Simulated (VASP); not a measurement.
# MgI2 in VASP: notebook

MgI2 is run at these levels: PBEsol, LDA, PBE, r2SCAN; tasks: relaxation of cell and atoms.

All numbers are computed with VASP 6.6.1; they aren't measurements. Logs are shortened: lines on timing, memory, paths and dates and some standing lists are left out, and cuts for length are marked.

### Step 1. The cell of the first run

The cell holds a slab with vacuum, 3 atoms: a = 4.099 Å, b = 4.099 Å, c = 30.908 Å, α = 90.00°, β = 90.00°, γ = 120.00°.

### Step 2. Relaxation of cell and atoms, PBEsol

INCAR

```
SYSTEM = MgI2
  PREC = Accurate
  ENCUT = 500
  EDIFF = 1E-7
  ISMEAR = -1
  SIGMA = 0.02
  LREAL = .False.
  LASPH = .True.
  NELM = 120
  ALGO = Normal
  ISIF = 3
  LWAVE = .False.
  LCHARG = .False.
  LDIPOL = .True.
  IDIPOL = 3
  DIPOL = 0.5 0.5 0.291
  GGA = PS
  IBRION = 2
  NSW = 80
  EDIFFG = -0.005
  GGA_COMPAT = .False.
  NELMIN = 4
  NELMDL = -8
  LATTICE_CONSTRAINTS = .TRUE. .TRUE. .FALSE.
```

KPOINTS

```
regular mesh
0
Gamma
  6 6 1
  0 0 0
```

POSCAR

```
MgI2
1.0
    4.0993569042      0.0000000000      0.0000000000
   -2.0496784521      3.5501472182      0.0000000000
    0.0000000000      0.0000000000     30.9076676032
Mg I
1 2
Direct
    0.3333333333      0.6666666667      0.2911898793
    0.6666666667      0.3333333333      0.3510035956
    0.6666666667      0.3333333333      0.2313761630
```

Potentials or basis: VASP PAW PBE potentials, release 64 (Mg, I).

Started as:

```sh
cat potpaw_PBE.64/Mg/POTCAR potpaw_PBE.64/I/POTCAR > POTCAR
mpirun -np 1 vasp_std > vasp.out
```

OUTCAR:

```text
SYSTEM = MgI2
   PREC = Accurate
   ENCUT = 500
   EDIFF = 1E-7
   ISMEAR = -1
   LREAL = .False.
   LASPH = .True.
   NELM = 120
   ISIF = 3
   GGA = PS
   IBRION = 2
   NSW = 80
   EDIFFG = -0.005
   NELMIN = 4
   NELMDL = -8

 ion  position               nearest neighbor table
   1  0.333  0.667  0.291-   2 3.00   3 3.00   2 3.00   3 3.00   2 3.00   3 3.00
   2  0.667  0.333  0.351-   1 3.00   1 3.00   1 3.00
   3  0.667  0.333  0.231-   1 3.00   1 3.00   1 3.00

  LATTYP: Found a hexagonal cell.
 ALAT       =     4.0993569042
 C/A-ratio  =     7.5396381251

  Lattice vectors:

 A1 = (   4.0993569042,   0.0000000000,   0.0000000000)
 A2 = (  -2.0496784521,   3.5501472182,   0.0000000000)
 A3 = (   0.0000000000,   0.0000000000,  30.9076676032)

Analysis of symmetry for initial positions (statically):
=====================================================================
 Subroutine PRICEL returns:
 Original cell was already a primitive cell.

 Routine SETGRP: Setting up the symmetry group for a
 hexagonal supercell.

 Subroutine GETGRP returns: Found 12 space group operations
 (whereof  6 operations were pure point group operations)
 out of a pool of 24 trial point group operations.

The static configuration has the point symmetry C_3v.
 The point group associated with its full space group is D_3h.

Analysis of symmetry for dynamics (positions and initial velocities):
=====================================================================
 Subroutine PRICEL returns:
 Original cell was already a primitive cell.

 Routine SETGRP: Setting up the symmetry group for a
 hexagonal supercell.

 Subroutine GETGRP returns: Found 12 space group operations
 (whereof  6 operations were pure point group operations)
 out of a pool of 24 trial point group operations.

The dynamic configuration has the point symmetry C_3v.
 The point group associated with its full space group is D_3h.

 Subroutine INISYM returns: Found 12 space group operations
 (whereof  6 operations are pure point group operations),
 and found     1 'primitive' translations

----------------------------------------------------------------------------------------

                                     Primitive cell

  volume of cell :     449.8092

  direct lattice vectors                    reciprocal lattice vectors
     4.099356904  0.000000000  0.000000000     0.243940702  0.140839230  0.000000000
    -2.049678452  3.550147218  0.000000000     0.000000000  0.281678460  0.000000000
     0.000000000  0.000000000 30.907667603     0.000000000  0.000000000  0.032354431

  length of vectors
     4.099356904  4.099356904 30.907667603     0.281678460  0.281678460  0.032354431

  position of ions in fractional coordinates (direct lattice)
     0.333333333  0.666666667  0.291189879
     0.666666667  0.333333333  0.351003596
     0.666666667  0.333333333  0.231376163

  ion indices of the primitive-cell ions
   primitive index   ion index
                 1           1
                 2           2
                 3           3

----------------------------------------------------------------------------------------

 KPOINTS: regular mesh

Automatic generation of k-mesh.
 Grid dimensions read from file:
 generate k-points for:    6    6    1

 Generating k-lattice:

  Cartesian coordinates                     Fractional coordinates (reciprocal lattice)
     0.040656784  0.023473205  0.000000000     0.166666667 -0.000000000  0.000000000
     0.000000000  0.046946410  0.000000000     0.000000000  0.166666667  0.000000000
     0.000000000  0.000000000  0.032354431     0.000000000  0.000000000  1.000000000

  Length of vectors
     0.046946410  0.046946410  0.032354431

  Shift w.r.t. Gamma in fractional coordinates (k-lattice)
     0.000000000  0.000000000  0.000000000

 Subroutine IBZKPT returns following result:
 ===========================================

 Found      7 irreducible k-points:

 Following reciprocal coordinates:
            Coordinates               Weight
  0.000000  0.000000  0.000000      1.000000
  0.166667  0.000000  0.000000      6.000000
  0.333333 -0.000000  0.000000      6.000000
  0.500000 -0.000000  0.000000      3.000000
  0.166667  0.166667  0.000000      6.000000
  0.333333  0.166667  0.000000     12.000000
  0.333333  0.333333  0.000000      2.000000
   k-points           NKPTS =      7   k-points in BZ     NKDIM =      7   number of bands    NBANDS=     12
   number of dos      NEDOS =    301   number of ions     NIONS =      3
   total plane-waves  NPLWV = 216000
   dimension x,y,z NGX =    30 NGY =   30 NGZ =  240
   dimension x,y,z NGXF=    60 NGYF=   60 NGZF=  480
   ions per type =               1   2
   NGX,Y,Z   is equivalent  to a cutoff of  12.17, 12.17, 12.91 a.u.
   NGXF,Y,Z  is equivalent  to a cutoff of  24.33, 24.33, 25.82 a.u.
 SYSTEM =  MgI2
   PREC   = accura    normal or accurate (medium, high low for compatibility)
   ISTART =      0    job   : 0-new  1-cont  2-samecut
   ICHARG =      2    charge: 1-file 2-atom 10-const
   ISPIN  =      1    spin polarized calculation?
   LNONCOLLINEAR =      F non collinear calculations
   LSORBIT =      F    spin-orbit coupling
   LASPH  =      T    aspherical Exc in radial PAW
   ENCUT  =  500.0 eV  36.75 Ry    6.06 a.u.   7.47  7.47 56.35*2*pi/ulx,y,z
   NELM   =    120;   NELMIN=  4; NELMDL= -8     # of ELM steps
   EDIFF  = 0.1E-06   stopping-criterion for ELM
   LREAL  =      F    real-space projection
   EDIFFG = -.5E-02   stopping-criterion for IOM
   NSW    =     80    number of steps for IOM
   IBRION =      2    ionic relax: 0-MD 1-quasi-New 2-CG
   NFREE  =      1    steps in history (QN), initial steepest desc. (CG)
   ISIF   =      3    stress and relaxation
   ISYM   =      2    0-nonsym 1-usesym 2-fastsym
   POTIM  = 0.5000    time-step for ionic-motion
   TEBEG  =    0.0;   TEEND  =   0.0 temperature during run
   PSTRESS=    0.0 pullay stress
   NELECT =      16.0000    total number of electrons
   NUPDOWN=      -1.0000    fix difference up-down
   EMIN   =  10.00;   EMAX   =-10.00  energy-range for DOS
   EFERMI =   0.00;   METHOD = LEGACY
   ISMEAR =    -1;   SIGMA  =   0.02  broadening in eV -4-tet -1-fermi 0-gaus
   EFERMI_NEDOS =   21; number of points for ismear=-14 and -15
   IALGO  =     38    algorithm
   IMIX   =      4    mixing-type and parameters
     AMIX     =   0.40;   BMIX     =  1.00
     AMIX_MAG =   1.60;   BMIX_MAG =  1.00
  volume/ion in A,a.u.               =     149.94      1011.82
  Fermi-wavevector in a.u.,A,eV,Ry     =   0.538400  1.017429  3.943989  0.289875
  Thomas-Fermi vector in A             =   1.564612
   LORBIT       =      0    0 simple, 1 ext, 2 COOP (PROOUT), +10 PAW based schemes
   GGA     = PS    functional components
   LHFCALC =     F    Hartree Fock is set to
   AEXX    =    0.0000 exact exchange contribution
   IVDW    =     0    specifies the selected vdW correction
   LEPSILON=     F    determine dielectric tensor
   LRPA    =     F    only Hartree local field effects (RPA)
 conjugate gradient relaxation of ions
 non-spin polarized calculation
  energy-cutoff  :      500.00
  volume of cell :      449.81
 maximum number of plane-waves:     11477
 NGX is ok and might be reduce to    30
   NGX = 15   NGY = 15   NGZ =113

--------------------------------------- Ionic step        1  -------------------------------------------

 number of electron      15.9999999 magnetization

 Free energy of the ion-electron system (eV)
  ---------------------------------------------------
  ext. energy  EPLUGINS =         0.00000000
  ---------------------------------------------------
  free energy    TOTEN  =        -7.91134551 eV

  energy without entropy =       -7.91134551  energy(sigma->0) =       -7.91134551

------------------------ aborting loop because EDIFF is reached ----------------------------------------

  FORCE on cell =-STRESS in cart. coord.  units (eV):
  Direction    XX          YY          ZZ          XY          YZ          ZX
  --------------------------------------------------------------------------------------
  -------------------------------------------------------------------------------------
  Total       -0.8259341     -0.8259341     -0.5315506      0.0000000      0.0000000     -0.0000000
  in kB       -2.9418983     -2.9418983     -1.8933325      0.0000000      0.0000000     -0.0000000
  external PRESSURE =      -2.5923764 kB  Pullay stress =       0.0000000 kB
[... 129 lines left out ...]
  FREE ENERGIE OF THE ION-ELECTRON SYSTEM (eV)
  ---------------------------------------------------
  free  energy   TOTEN  =        -7.9273814700 eV

  energy  without entropy=       -7.9273814700  energy(sigma->0) =       -7.92738147

 dipolmoment           0.000000      0.000000     -0.000000 electrons x Angstroem

--------------------------------------- Ionic step        5  -------------------------------------------

 number of electron      15.9999999 magnetization

------------------------ aborting loop because EDIFF is reached ----------------------------------------
[... 69 lines left out ...]
--------------------------------------- Ionic step        7  -------------------------------------------

 number of electron      15.9999999 magnetization

 dipolmoment           0.000000      0.000000      0.000001 electrons x Angstroem

 Free energy of the ion-electron system (eV)
  ---------------------------------------------------
  ext. energy  EPLUGINS =         0.00000000
  ---------------------------------------------------
  free energy    TOTEN  =        -7.92747953 eV

  energy without entropy =       -7.92747953  energy(sigma->0) =       -7.92747953

 E-fermi :  -3.5744     XC(G=0):  -2.2408

 val. band max:       -3.9962306207   @ k =   0.0000   0.0000   0.0000
 cond. band min:      -1.1125412029   @ k =   0.5000  -0.0000   0.0000
 fundamental gap:      2.8836894178
 Fermi energy:        -3.5744494358

 k-point     1 :       0.0000    0.0000    0.0000
  band No.  band energies     occupation
      1     -16.3709      2.00000
      2     -15.8815      2.00000
      3      -7.8067      2.00000
      4      -5.2464      2.00000
      5      -4.4629      2.00000
      6      -4.4629      2.00000
      7      -3.9962      2.00000
      8      -3.9962      2.00000
      9      -0.9375      0.00000
     10       1.0996      0.00000
     11       1.4934      0.00000
     12       1.9581      0.00000
[... 78 lines left out ...]
      1     -15.6461      2.00000
      2     -15.2470      2.00000
      3      -7.4599      2.00000
      4      -6.9973      2.00000
      5      -6.5428      2.00000
      6      -6.5183      2.00000
      7      -6.2082      2.00000
      8      -4.4425      2.00000
      9      -0.4348      0.00000
     10      -0.1313      0.00000
     11       3.1979      0.00000
     12       3.4165      0.00000

------------------------ aborting loop because EDIFF is reached ----------------------------------------

 vacuum level on the upper side and lower side of the slab       (xc-potential included)        -0.010        -0.010

  FORCE on cell =-STRESS in cart. coord.  units (eV):
  Direction    XX          YY          ZZ          XY          YZ          ZX
  --------------------------------------------------------------------------------------
  -------------------------------------------------------------------------------------
  Total        0.0119755      0.0119755      0.0033863      0.0000000      0.0000000     -0.0000000
  in kB        0.0441467      0.0441467      0.0124833      0.0000000      0.0000000     -0.0000000
  external PRESSURE =       0.0335922 kB  Pullay stress =       0.0000000 kB
[... 18 lines left out ...]
  FREE ENERGIE OF THE ION-ELECTRON SYSTEM (eV)
  ---------------------------------------------------
  free  energy   TOTEN  =        -7.9274795267 eV

  energy  without entropy=       -7.9274795266  energy(sigma->0) =       -7.92747953

 reached required accuracy - stopping structural energy minimisation

 vacuum level on the upper side and lower side of the slab         2.035         2.035
```

Wall time 2.6 min (1 thread of Intel Xeon 6975P-C (Granite Rapids), shared host); peak memory 0.54 GiB.

What came out:

```
Free energy                           : -7.9275 eV
Relaxed cell                          : a = 4.030 Å, b = 4.030 Å, c = 30.908 Å, α = 90.00°, β = 90.00°, γ = 120.00°
Space group after relaxing (to 0.1 Å) : P-6m2 (No. 187)
Energy gained by relaxing             : 5.4 meV/atom
Ionic steps                           : 7
Band gap on the k mesh                : 2.88 eV (least direct gap 3.06 eV)
```

The path:
| step | energy change (eV) | largest force (eV/Å) | pressure (GPa) | volume (Å³) |
| --- | --- | --- | --- | --- |
| 1 | 0.0000 | 0.1432 | -0.26 | 449.81 |
| 2 | -0.0151 | 0.0534 | -0.07 | 437.94 |
| 3 | -0.0160 | 0.0250 | -0.01 | 434.46 |
| 4 | -0.0160 | 0.0224 | 0.00 | 434.16 |
| 5 | -0.0161 | 0.0143 | 0.00 | 434.31 |
| 6 | -0.0161 | 0.0017 | 0.00 | 434.55 |
| 7 | -0.0161 | 0.0018 | 0.00 | 434.62 |

Final structure:
```
Mg I
1.0
     4.02953    0.00000    0.00000
    -2.01477    3.48968    0.00000
     0.00000    0.00000   30.90767
Mg I
1 2
Direct
  0.33333 0.66667 0.29119
  0.66667 0.33333 0.35059
  0.66667 0.33333 0.23179
```

Levels at points of the mesh, in eV from the valence-band top:
```
           k point  band 5  band 6  band 7  band 8  band 9  band 10  band 11  band 12
(0.00, 0.00, 0.00)   -0.47   -0.47    0.00    0.00    3.06     5.10     5.49     5.95
(0.50, 0.00, 0.00)   -2.72   -1.31   -0.76   -0.55    2.88     3.57     5.34     6.81
```

Caveat: the relaxation moved the vacuum too, so the length across it says nothing of the material; the PAW data sets were made with another functional, which shifts forces and pressure a little; spin-orbit coupling is left out, which moves the levels of the heavy elements.

### Step 3. Relaxation of cell and atoms, LDA

INCAR

```
SYSTEM = MgI2
PREC     = Accurate       ! precision mode
ENCUT    = 500            ! plane-wave cutoff, eV
EDIFF    = 1E-7           ! SCF threshold, eV
ISMEAR   = -1             ! smearing method
SIGMA    = 0.02           ! smearing width, eV
LREAL    = .FALSE.        ! projectors in reciprocal space
LASPH    = .TRUE.         ! aspherical terms in the spheres
NELM     = 120            ! most SCF steps
ALGO     = Normal         ! electronic algorithm
ISIF     = 3              ! what is computed and relaxed
LWAVE    = .FALSE.        ! write WAVECAR
LCHARG   = .FALSE.        ! write CHGCAR
LDIPOL   = .TRUE.       
IDIPOL   = 3            
DIPOL    = 0.5 0.5 0.291
GGA      = CA             ! functional
IBRION   = 2              ! ionic algorithm
NSW      = 80             ! ionic steps
EDIFFG   = -0.005         ! ionic threshold
GGA_COMPAT= .FALSE.      
NELMIN   = 4            
NELMDL   = -8           
LATTICE_CONSTRAINTS= .TRUE. .TRUE. .FALSE.
```

KPOINTS

```
Automatic mesh
0
G
  6 6 1
  0 0 0
```

POSCAR is that of step 2.

Potentials or basis: VASP PAW LDA potentials, release 64 (Mg, I).

Started as:

```sh
cat potpaw_LDA.64/Mg/POTCAR potpaw_LDA.64/I/POTCAR > POTCAR
mpirun -np 1 vasp_std > vasp.out
```

It took 2.2 min on 1 thread of Intel Xeon 6975P-C (Granite Rapids), shared host; peak memory 0.4 GiB.

The run converged. Its results:

- Free energy: -8.5062 eV
- Relaxed cell: a = 3.974 Å, b = 3.974 Å, c = 30.908 Å, α = 90.00°, β = 90.00°, γ = 120.00°
- Space group after relaxing (to 0.1 Å): P-6m2 (No. 187)
- Energy gained by relaxing: 20.0 meV/atom
- Ionic steps: 8
- Band gap on the k mesh: 2.74 eV (least direct gap 3.04 eV)

Step by step:
```csv
step,energy change (eV),largest force (eV/Å),pressure (GPa),volume (Å³)
1,0.0000,0.3040,-0.51,449.81
2,-0.0560,0.1261,-0.14,427.44
3,-0.0591,0.0720,-0.03,421.51
4,-0.0591,0.0666,-0.02,420.96
5,-0.0595,0.0423,-0.01,421.40
6,-0.0598,0.0039,0.01,422.24
7,-0.0598,0.0025,0.01,422.21
8,-0.0599,0.0016,0.00,422.65
```

Final structure:
```
CELL_PARAMETERS angstrom
3.97367 0.00000 0.00000
-1.98683 3.44130 0.00000
0.00000 0.00000 30.90767
ATOMIC_POSITIONS crystal
Mg 0.33333 0.66667 0.29119
I 0.66667 0.33333 0.35006
I 0.66667 0.33333 0.23232
```

Levels at points of the mesh, in eV from the valence-band top:
```tsv
k point	band 4	band 5	band 6	band 7	band 8	band 9	band 10	band 11	band 12
(0.00, 0.00, 0.00)	-1.40	-0.49	-0.49	0.00	0.00	3.04	5.07	5.41	5.99
(0.50, 0.00, 0.00)	-3.32	-2.86	-1.39	-0.82	-0.62	2.74	3.47	5.24	6.61
```

Caveat: the relaxation moved the vacuum too, so the length across it says nothing of the material; spin-orbit coupling is left out, which moves the levels of the heavy elements.

(Continued in part 2 of 2.)
